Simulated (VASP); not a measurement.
# Ti (P2/m) in VASP: relaxation of the atoms with PBEsol

Aim: the relaxation of the atoms of Ti with PBEsol.

Program: VASP 6.6.1. These are calculated values, not measurements. Logs are shortened: lines on timing, memory, paths and dates and some standing lists are left out, and cuts for length are marked.

## 1. The cell of the first run

Symmetry: P2/m, No. 10, monoclinic system. The conventional cell has a = 4.488 Å, b = 2.826 Å, c = 4.568 Å, α = 90.00°, β = 118.27°, γ = 90.00°. Ti (site symmetry m) has 11 Ti at 2.59 to 3.03 Å within 3.4 Å. Ti (site symmetry 2/m) has 14 Ti at 2.83 to 3.03 Å within 3.7 Å.

## 2. Relaxation of the atoms, PBEsol

The input, INCAR:

```
  ALGO = Fast
  EDIFF = 1E-7
  EDIFFG = -0.01
  ENCUT = 520
  GGA = PS
  IBRION = 2
  ISIF = 2
  ISMEAR = -1
  LASPH = T
  LCHARG = F
  LREAL = F
  LWAVE = F
  NELM = 100
  NSW = 60
  PREC = Accurate
  SIGMA = 0.05
```

The input, KPOINTS:

```
k-points
0
Gamma
  6 6 8
```

The input, POSCAR:

```
Ti
1.0
    4.5673748306     -0.0913474966      0.0000000000
   -2.3627966679      4.0011363802      0.0000000000
    0.0000000000      0.0000000000      2.8262442700
Ti
3
Direct
    0.6666666667      0.3333333333      0.5000000000
    0.3333333333      0.6666666667      0.5000000000
    0.0000000000      0.0000000000      0.0000000000
```

Potentials or basis: VASP PAW PBE potentials, release 64 (Ti_sv).

Command:

```sh
$ cat potpaw_PBE.64/Ti_sv/POTCAR > POTCAR
$ mpirun -np 1 vasp_std > vasp.out
```

OUTCAR:

```text
EDIFF = 1E-7
   EDIFFG = -0.01
   ENCUT = 520
   GGA = PS
   IBRION = 2
   ISIF = 2
   ISMEAR = -1
   LASPH = T
   LREAL = F
   NELM = 100
   NSW = 60
   PREC = Accurate

 ion  position               nearest neighbor table
   1  0.667  0.333  0.500-   2 2.59   2 2.64   2 2.68
   2  0.333  0.667  0.500-   1 2.59   1 2.64   1 2.68
   3  0.000  0.000  0.000-

  LATTYP: Found a simple monoclinic cell.
 ALAT       =     4.4884979659
 B/A-ratio  =     0.6296637074
 C/A-ratio  =     1.0177766034
 COS(beta)  =    -0.4736455831

  Lattice vectors:

 A1 = (   2.2045781627,   3.9097888836,   0.0000000000)
 A2 = (   0.0000000000,   0.0000000000,  -2.8262442700)
 A3 = (  -4.5673748306,   0.0913474966,   0.0000000000)

Analysis of symmetry for initial positions (statically):
=====================================================================
 Subroutine PRICEL returns:
 Original cell was already a primitive cell.

 Routine SETGRP: Setting up the symmetry group for a
 simple monoclinic supercell.

 Subroutine GETGRP returns: Found  4 space group operations
 (whereof  4 operations were pure point group operations)
 out of a pool of  4 trial point group operations.

The static configuration has the point symmetry C_2h.

Analysis of symmetry for dynamics (positions and initial velocities):
=====================================================================
 Subroutine PRICEL returns:
 Original cell was already a primitive cell.

 Routine SETGRP: Setting up the symmetry group for a
 simple monoclinic supercell.

 Subroutine GETGRP returns: Found  4 space group operations
 (whereof  4 operations were pure point group operations)
 out of a pool of  4 trial point group operations.

The dynamic configuration has the point symmetry C_2h.

 Subroutine INISYM returns: Found  4 space group operations
 (whereof  4 operations are pure point group operations),
 and found     1 'primitive' translations

----------------------------------------------------------------------------------------

                                     Primitive cell

  volume of cell :      51.0387

  direct lattice vectors                    reciprocal lattice vectors
     4.567374831 -0.091347497  0.000000000     0.221560924  0.130838682  0.000000000
    -2.362796668  4.001136380  0.000000000     0.005058322  0.252916094  0.000000000
     0.000000000  0.000000000  2.826244270     0.000000000  0.000000000  0.353826458

  length of vectors
     4.568288214  4.646708558  2.826244270     0.257309160  0.252966672  0.353826458

  position of ions in fractional coordinates (direct lattice)
     0.666666667  0.333333333  0.500000000
     0.333333333  0.666666667  0.500000000
     0.000000000  0.000000000  0.000000000

  ion indices of the primitive-cell ions
   primitive index   ion index
                 1           1
                 2           2
                 3           3

----------------------------------------------------------------------------------------

 KPOINTS: k-points

Automatic generation of k-mesh.
 Grid dimensions read from file:
 generate k-points for:    6    6    8

 Generating k-lattice:

  Cartesian coordinates                     Fractional coordinates (reciprocal lattice)
     0.036926821  0.021806447  0.000000000     0.166666667  0.000000000  0.000000000
     0.000843054  0.042152682  0.000000000     0.000000000  0.166666667  0.000000000
     0.000000000  0.000000000  0.044228307     0.000000000  0.000000000  0.125000000

  Length of vectors
     0.042884860  0.042161112  0.044228307

  Shift w.r.t. Gamma in fractional coordinates (k-lattice)
     0.000000000  0.000000000  0.000000000

 Subroutine IBZKPT returns following result:
 ===========================================

 Found    100 irreducible k-points:

 Following reciprocal coordinates:
            Coordinates               Weight
  0.000000  0.000000  0.000000      1.000000
  0.166667  0.000000  0.000000      2.000000
  0.333333  0.000000  0.000000      2.000000
  0.500000  0.000000  0.000000      1.000000
 -0.000000  0.166667  0.000000      2.000000
  0.166667  0.166667  0.000000      2.000000
[... 16 lines left out ...]
  0.333333  0.000000  0.125000      4.000000
  0.500000  0.000000  0.125000      2.000000
 [... further k-points ...]
   k-points           NKPTS =    100   k-points in BZ     NKDIM =    100   number of bands    NBANDS=     22
   number of dos      NEDOS =    301   number of ions     NIONS =      3
   total plane-waves  NPLWV =  31104
   dimension x,y,z NGX =    36 NGY =   36 NGZ =   24
   dimension x,y,z NGXF=    72 NGYF=   72 NGZF=   48
   ions per type =               3
   NGX,Y,Z   is equivalent  to a cutoff of  13.10, 12.88, 14.12 a.u.
   NGXF,Y,Z  is equivalent  to a cutoff of  26.20, 25.76, 28.23 a.u.
 SYSTEM =  unknown system
   PREC   = accura    normal or accurate (medium, high low for compatibility)
   ISTART =      0    job   : 0-new  1-cont  2-samecut
   ICHARG =      2    charge: 1-file 2-atom 10-const
   ISPIN  =      1    spin polarized calculation?
   LNONCOLLINEAR =      F non collinear calculations
   LSORBIT =      F    spin-orbit coupling
   LASPH  =      T    aspherical Exc in radial PAW
   ENCUT  =  520.0 eV  38.22 Ry    6.18 a.u.   8.49  8.64  5.25*2*pi/ulx,y,z
   NELM   =    100;   NELMIN=  2; NELMDL= -5     # of ELM steps
   EDIFF  = 0.1E-06   stopping-criterion for ELM
   LREAL  =      F    real-space projection
   EDIFFG = -.1E-01   stopping-criterion for IOM
   NSW    =     60    number of steps for IOM
   IBRION =      2    ionic relax: 0-MD 1-quasi-New 2-CG
   NFREE  =      1    steps in history (QN), initial steepest desc. (CG)
   ISIF   =      2    stress and relaxation
   ISYM   =      2    0-nonsym 1-usesym 2-fastsym
   POTIM  = 0.5000    time-step for ionic-motion
   TEBEG  =    0.0;   TEEND  =   0.0 temperature during run
   PSTRESS=    0.0 pullay stress
   NELECT =      36.0000    total number of electrons
   NUPDOWN=      -1.0000    fix difference up-down
   EMIN   =  10.00;   EMAX   =-10.00  energy-range for DOS
   EFERMI =   0.00;   METHOD = LEGACY
   ISMEAR =    -1;   SIGMA  =   0.05  broadening in eV -4-tet -1-fermi 0-gaus
   EFERMI_NEDOS =   21; number of points for ismear=-14 and -15
   IALGO  =     68    algorithm
   IMIX   =      4    mixing-type and parameters
     AMIX     =   0.40;   BMIX     =  1.00
     AMIX_MAG =   1.60;   BMIX_MAG =  1.00
  volume/ion in A,a.u.               =      17.01       114.81
  Fermi-wavevector in a.u.,A,eV,Ry     =   1.457278  2.753856 28.894132  2.123659
  Thomas-Fermi vector in A             =   2.574098
   LORBIT       =      0    0 simple, 1 ext, 2 COOP (PROOUT), +10 PAW based schemes
   GGA     = PS    functional components
   LHFCALC =     F    Hartree Fock is set to
   AEXX    =    0.0000 exact exchange contribution
   IVDW    =     0    specifies the selected vdW correction
   LEPSILON=     F    determine dielectric tensor
   LRPA    =     F    only Hartree local field effects (RPA)
 conjugate gradient relaxation of ions
 non-spin polarized calculation
 RMM-DIIS sequential band-by-band and
  energy-cutoff  :      520.00
  volume of cell :       51.04
 maximum number of plane-waves:      1398
 NGX is ok and might be reduce to    36

--------------------------------------- Ionic step        1  -------------------------------------------

 number of electron      35.9999995 magnetization

 Free energy of the ion-electron system (eV)
  ---------------------------------------------------
  ext. energy  EPLUGINS =         0.00000000
  ---------------------------------------------------
  free energy    TOTEN  =       -25.02869403 eV

  energy without entropy =      -25.00227521  energy(sigma->0) =      -25.01548462

------------------------ aborting loop EDIFF was not reached (unconverged)  ----------------------------

  FORCE on cell =-STRESS in cart. coord.  units (eV):
  Direction    XX          YY          ZZ          XY          YZ          ZX
  --------------------------------------------------------------------------------------
  -------------------------------------------------------------------------------------
  Total       -1.1795135     -1.2480409     -1.2065820      0.6547697      0.0000000      0.0000000
  in kB      -37.0265816    -39.1777529    -37.8763010     20.5541370      0.0000000      0.0000000
  external PRESSURE =     -38.0268785 kB  Pullay stress =       0.0000000 kB
[... 24 lines left out ...]
--------------------------------------- Ionic step        2  -------------------------------------------

 number of electron      35.9999995 magnetization

------------------------ aborting loop because EDIFF is reached ----------------------------------------

  FORCE on cell =-STRESS in cart. coord.  units (eV):
  Direction    XX          YY          ZZ          XY          YZ          ZX
  --------------------------------------------------------------------------------------
  -------------------------------------------------------------------------------------
  Total       -1.1653866     -1.2300214     -1.1861392      0.6533902      0.0000000      0.0000000
  in kB      -36.5831170    -38.6120935    -37.2345728     20.5108341      0.0000000      0.0000000
  external PRESSURE =     -37.4765944 kB  Pullay stress =       0.0000000 kB
[... 24 lines left out ...]
--------------------------------------- Ionic step        3  -------------------------------------------

 number of electron      35.9999995 magnetization

 Free energy of the ion-electron system (eV)
  ---------------------------------------------------
  ext. energy  EPLUGINS =         0.00000000
  ---------------------------------------------------
  free energy    TOTEN  =       -25.02892878 eV

  energy without entropy =      -25.00251213  energy(sigma->0) =      -25.01572046

 E-fermi :   8.3130     XC(G=0): -11.7337

 val. band max:        8.2979990453   @ k =   0.1667   0.5000   0.0000
 cond. band min:       8.3141398576   @ k =   0.5000   0.1667   0.0000
 fundamental gap:      0.0161408123
 Fermi energy:         8.3129888522

 k-point     1 :       0.0000    0.0000    0.0000
  band No.  band energies     occupation
      1     -48.3243      2.00000
      2     -48.0731      2.00000
      3     -47.9018      2.00000
      4     -24.7456      2.00000
      5     -24.7357      2.00000
      6     -24.6800      2.00000
[... 589 lines left out ...]
     21       8.8267      0.00007
     22       9.3920      0.00000

 [... further k-points ...]

------------------------ aborting loop because EDIFF is reached ----------------------------------------

  FORCE on cell =-STRESS in cart. coord.  units (eV):
  Direction    XX          YY          ZZ          XY          YZ          ZX
  --------------------------------------------------------------------------------------
  -------------------------------------------------------------------------------------
  Total       -1.1712524     -1.2282392     -1.1852293      0.6505796      0.0000000      0.0000000
  in kB      -36.7672527    -38.5561480    -37.2060093     20.4226040      0.0000000      0.0000000
  external PRESSURE =     -37.5098033 kB  Pullay stress =       0.0000000 kB
[... 18 lines left out ...]
  FREE ENERGIE OF THE ION-ELECTRON SYSTEM (eV)
  ---------------------------------------------------
  free  energy   TOTEN  =       -25.0289287822 eV

  energy  without entropy=      -25.0025121297  energy(sigma->0) =      -25.01572046

 reached required accuracy - stopping structural energy minimisation
```

It took 23 min on 1 thread of AMD EPYC 7R13, shared host; peak memory 0.24 GiB.

Results:

```
Free energy               : -25.0289 eV
Energy gained by relaxing : 0.1 meV/atom
Ionic steps               : 3
Pressure after relaxing   : -3.8 GPa
Band gap on the k mesh    : zero (bands 18 and 19 overlap by 0.27 eV)
```

Step by step:
```
step  energy change (eV)  largest force (eV/Å)  pressure (GPa)
   1              0.0000                0.0235           -3.80
   2             -0.0002                0.0156           -3.75
   3             -0.0002                0.0009           -3.75
```

Final structure:
```
Ti
1.0
     4.56737   -0.09135    0.00000
    -2.36280    4.00114    0.00000
     0.00000    0.00000    2.82624
Ti
3
Cartesian
  2.2599 1.2750 1.4131
  -0.0553 2.6348 1.4131
  0.0000 0.0000 0.0000
```

Caveat: the PAW data sets were made with another functional, which shifts forces and pressure a little.
